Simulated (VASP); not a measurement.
# ZnO (P6_3mc) in VASP: relaxation of the atoms with PBEsol

Aim: the relaxation of the atoms of ZnO with PBEsol.

Program: VASP 6.6.1. These are calculated values, not measurements. Logs are shortened: lines on timing, memory, paths and dates and some standing lists are left out, and cuts for length are marked.

## 1. The cell of the first run

The structure is hexagonal, space group P6_3mc (No. 186). Conventional cell: a = 3.182 Å, b = 3.182 Å, c = 5.312 Å, α = 90.00°, β = 90.00°, γ = 120.00°. Within 2.6 Å of Zn (site symmetry 3m) lie 4 O at 1.96 to 1.98 Å. O (site symmetry 3m) has 4 Zn at 1.96 to 1.98 Å within 2.6 Å.

## 2. Relaxation of the atoms, PBEsol (strained cell)

Input file INCAR:

```
PREC = Accurate
ENCUT = 520
EDIFF = 1E-7
ISMEAR = 0
SIGMA = 0.02
LREAL = F
LASPH = T
NELM = 120
ALGO = Normal
ISIF = 2
LWAVE = F
LCHARG = F
GGA = PS
IBRION = 2
NSW = 60
EDIFFG = -0.002
GGA_COMPAT = F
NELMIN = 4
```

Input file KPOINTS:

```
regular mesh
0
Gamma
  9 9 4
```

Input file POSCAR:

```
ZnO
1.0
    3.1824460311      0.0000000000      0.0000000000
   -1.5912230156      2.7560791091      0.0000000000
    0.0000000000      0.0000000000      5.3123439665
Zn O
2 2
Direct
    0.3333333333      0.6666666667      0.0047238885
    0.6666666667      0.3333333333      0.5047238885
    0.3333333333      0.6666666667      0.3772761115
    0.6666666667      0.3333333333      0.8772761115
```

Potentials or basis: VASP PAW PBE potentials, release 64 (Zn, O).

The run is started by

```sh
$ cat potpaw_PBE.64/Zn/POTCAR potpaw_PBE.64/O/POTCAR > POTCAR
$ mpirun -np 1 vasp_std > vasp.out
```

OUTCAR:

```text
PREC = Accurate
   ENCUT = 520
   EDIFF = 1E-7
   ISMEAR = 0
   LREAL = F
   LASPH = T
   NELM = 120
   ISIF = 2
   GGA = PS
   IBRION = 2
   NSW = 60
   EDIFFG = -0.002
   NELMIN = 4

 ion  position               nearest neighbor table
   1  0.333  0.667  0.005-   4 1.96   4 1.96   4 1.96   3 1.98
   2  0.667  0.333  0.505-   3 1.96   3 1.96   3 1.96   4 1.98
   3  0.333  0.667  0.377-   2 1.96   2 1.96   2 1.96   1 1.98
   4  0.667  0.333  0.877-   1 1.96   1 1.96   1 1.96   2 1.98

  LATTYP: Found a hexagonal cell.
 ALAT       =     3.1824460311
 C/A-ratio  =     1.6692644320

  Lattice vectors:

 A1 = (   3.1824460311,   0.0000000000,   0.0000000000)
 A2 = (  -1.5912230156,   2.7560791091,   0.0000000000)
 A3 = (   0.0000000000,   0.0000000000,   5.3123439665)

Analysis of symmetry for initial positions (statically):
=====================================================================
 Subroutine PRICEL returns:
 Original cell was already a primitive cell.

 Routine SETGRP: Setting up the symmetry group for a
 hexagonal supercell.

 Subroutine GETGRP returns: Found 12 space group operations
 (whereof  6 operations were pure point group operations)
 out of a pool of 24 trial point group operations.

The static configuration has the point symmetry C_3v.
 The point group associated with its full space group is C_6v.

Analysis of symmetry for dynamics (positions and initial velocities):
=====================================================================
 Subroutine PRICEL returns:
 Original cell was already a primitive cell.

 Routine SETGRP: Setting up the symmetry group for a
 hexagonal supercell.

 Subroutine GETGRP returns: Found 12 space group operations
 (whereof  6 operations were pure point group operations)
 out of a pool of 24 trial point group operations.

The dynamic configuration has the point symmetry C_3v.
 The point group associated with its full space group is C_6v.

 Subroutine INISYM returns: Found 12 space group operations
 (whereof  6 operations are pure point group operations),
 and found     1 'primitive' translations

----------------------------------------------------------------------------------------

[... 95 lines left out ...]
   NELM   =    120;   NELMIN=  4; NELMDL= -5     # of ELM steps
   EDIFF  = 0.1E-06   stopping-criterion for ELM
   LREAL  =      F    real-space projection
   EDIFFG = -.2E-02   stopping-criterion for IOM
   NSW    =     60    number of steps for IOM
   IBRION =      2    ionic relax: 0-MD 1-quasi-New 2-CG
   NFREE  =      1    steps in history (QN), initial steepest desc. (CG)
   ISIF   =      2    stress and relaxation
   ISYM   =      2    0-nonsym 1-usesym 2-fastsym
   POTIM  = 0.5000    time-step for ionic-motion
   TEBEG  =    0.0;   TEEND  =   0.0 temperature during run
   PSTRESS=    0.0 pullay stress
   NELECT =      36.0000    total number of electrons
   NUPDOWN=      -1.0000    fix difference up-down
   EMIN   =  10.00;   EMAX   =-10.00  energy-range for DOS
   EFERMI =   0.00;   METHOD = LEGACY
   ISMEAR =     0;   SIGMA  =   0.02  broadening in eV -4-tet -1-fermi 0-gaus
   EFERMI_NEDOS =   21; number of points for ismear=-14 and -15
   IALGO  =     38    algorithm
   IMIX   =      4    mixing-type and parameters
     AMIX     =   0.40;   BMIX     =  1.00
     AMIX_MAG =   1.60;   BMIX_MAG =  1.00
  volume/ion in A,a.u.               =      11.65        78.61
  Fermi-wavevector in a.u.,A,eV,Ry     =   1.502206  2.838757 30.703199  2.256621
  Thomas-Fermi vector in A             =   2.613476
   LORBIT       =      0    0 simple, 1 ext, 2 COOP (PROOUT), +10 PAW based schemes
   GGA     = PS    functional components
   LHFCALC =     F    Hartree Fock is set to
   AEXX    =    0.0000 exact exchange contribution
   IVDW    =     0    specifies the selected vdW correction
   LEPSILON=     F    determine dielectric tensor
   LRPA    =     F    only Hartree local field effects (RPA)
 conjugate gradient relaxation of ions
 non-spin polarized calculation
 Gauss-broadening in eV      SIGMA  =   0.02
  energy-cutoff  :      520.00
  volume of cell :       46.59
 maximum number of plane-waves:      1285
 NGX is ok and might be reduce to    24

--------------------------------------- Ionic step        1  -------------------------------------------

 number of electron      35.9999968 magnetization

 Free energy of the ion-electron system (eV)
  ---------------------------------------------------
  ext. energy  EPLUGINS =         0.00000000
  ---------------------------------------------------
  free energy    TOTEN  =       -19.39093185 eV

  energy without entropy =      -19.39093185  energy(sigma->0) =      -19.39093185

------------------------ aborting loop because EDIFF is reached ----------------------------------------

  FORCE on cell =-STRESS in cart. coord.  units (eV):
  Direction    XX          YY          ZZ          XY          YZ          ZX
  --------------------------------------------------------------------------------------
  -------------------------------------------------------------------------------------
  Total        1.2493975      1.2493975     -0.1836977     -0.0000000      0.0000000      0.0000000
  in kB       42.9607940     42.9607940     -6.3164821     -0.0000000      0.0000000      0.0000000
  external PRESSURE =      26.5350353 kB  Pullay stress =       0.0000000 kB
[... 63 lines left out ...]
--------------------------------------- Ionic step        3  -------------------------------------------

 number of electron      35.9999961 magnetization

 Free energy of the ion-electron system (eV)
  ---------------------------------------------------
  ext. energy  EPLUGINS =         0.00000000
  ---------------------------------------------------
  free energy    TOTEN  =       -19.39207342 eV

  energy without entropy =      -19.39207342  energy(sigma->0) =      -19.39207342

 E-fermi :   1.4169     XC(G=0): -11.3049

 val. band max:        1.2656467905   @ k =   0.0000   0.0000   0.0000
 cond. band min:       1.9212522125   @ k =   0.0000   0.0000   0.0000
 fundamental gap:      0.6556054220
 Fermi energy:         1.4169082320

 k-point     1 :       0.0000    0.0000    0.0000
  band No.  band energies     occupation
      1     -16.9694      2.00000
      2     -16.2409      2.00000
      3      -4.7844      2.00000
      4      -4.6358      2.00000
      5      -4.5473      2.00000
      6      -4.5473      2.00000
[... 589 lines left out ...]
     21       9.0924      0.00000
     22       9.2794      0.00000

 [... further k-points ...]
[... 5 lines left out ...]
  --------------------------------------------------------------------------------------
  -------------------------------------------------------------------------------------
  Total        1.0974187      1.0974187      0.0315765     -0.0000000      0.0000000      0.0000000
  in kB       37.7349718     37.7349718      1.0857641     -0.0000000      0.0000000      0.0000000
  external PRESSURE =      25.5185693 kB  Pullay stress =       0.0000000 kB
[... 19 lines left out ...]
  FREE ENERGIE OF THE ION-ELECTRON SYSTEM (eV)
  ---------------------------------------------------
  free  energy   TOTEN  =       -19.3920734179 eV

  energy  without entropy=      -19.3920734179  energy(sigma->0) =      -19.39207342

 reached required accuracy - stopping structural energy minimisation
```

OSZICAR:

```text
N       E                     dE             d eps       ncg     rms          rms(c)
DAV:   1     0.287508797681E+03    0.28751E+03   -0.19005E+04  1584   0.240E+03
DAV:   2     0.873634941551E+01   -0.27877E+03   -0.26822E+03  1698   0.446E+02
[... 25 lines left out ...]
DAV:   1    -0.193918504821E+02    0.10697E-03   -0.93540E-02  1584   0.245E+00    0.658E-02
DAV:   2    -0.193920797960E+02   -0.22931E-03   -0.23970E-03  1698   0.440E-01    0.412E-02
DAV:   3    -0.193920755355E+02    0.42606E-05   -0.12280E-05  1896   0.477E-02    0.266E-02
DAV:   4    -0.193920732009E+02    0.23345E-05   -0.93607E-06  1858   0.388E-02    0.246E-03
DAV:   5    -0.193920735132E+02   -0.31222E-06   -0.35253E-06  1608   0.147E-02    0.247E-03
DAV:   6    -0.193920734179E+02    0.95259E-07   -0.89481E-08   906   0.345E-03
   3 F= -.19392073E+02 E0= -.19392073E+02  d E =-.114157E-02
```

It took 1.9 min on 1 thread of Oxide Virtual Turin-like, shared host; peak memory 0.14 GiB.

What came out:

- Free energy: -19.3921 eV
- Energy gained by relaxing: 0.3 meV/atom
- Ionic steps: 3
- Pressure after relaxing: 2.6 GPa
- Band gap on the k mesh: 0.66 eV

The path:
```
step  energy change (eV)  largest force (eV/Å)  pressure (GPa)
   1              0.0000                0.0894            2.65
   2             -0.0010                0.0292            2.57
   3             -0.0011                0.0017            2.55
```

Final structure:
```
Zn O
1.0
     3.18245    0.00000    0.00000
    -1.59122    2.75608    0.00000
     0.00000    0.00000    5.31234
Zn O
2 2
Direct
  0.33333 0.66667 0.00593
  0.66667 0.33333 0.50593
  0.33333 0.66667 0.37607
  0.66667 0.33333 0.87607
```

Levels at points of the mesh, in eV from the valence-band top:
```
           k point  band 15  band 16  band 17  band 18  band 19  band 20  band 21  band 22
(0.00, 0.00, 0.00)    -0.82    -0.13     0.00     0.00     0.66     5.33     7.85    13.21
(0.00, 0.00, 0.50)    -0.41    -0.41    -0.41    -0.41     3.35     3.35     9.82     9.82
```

Caveat: the cell differs from its parent crystal (strained cell); semilocal functionals underestimate gaps, and a narrow one can read as zero; the PAW data sets were made with another functional, which shifts forces and pressure a little.
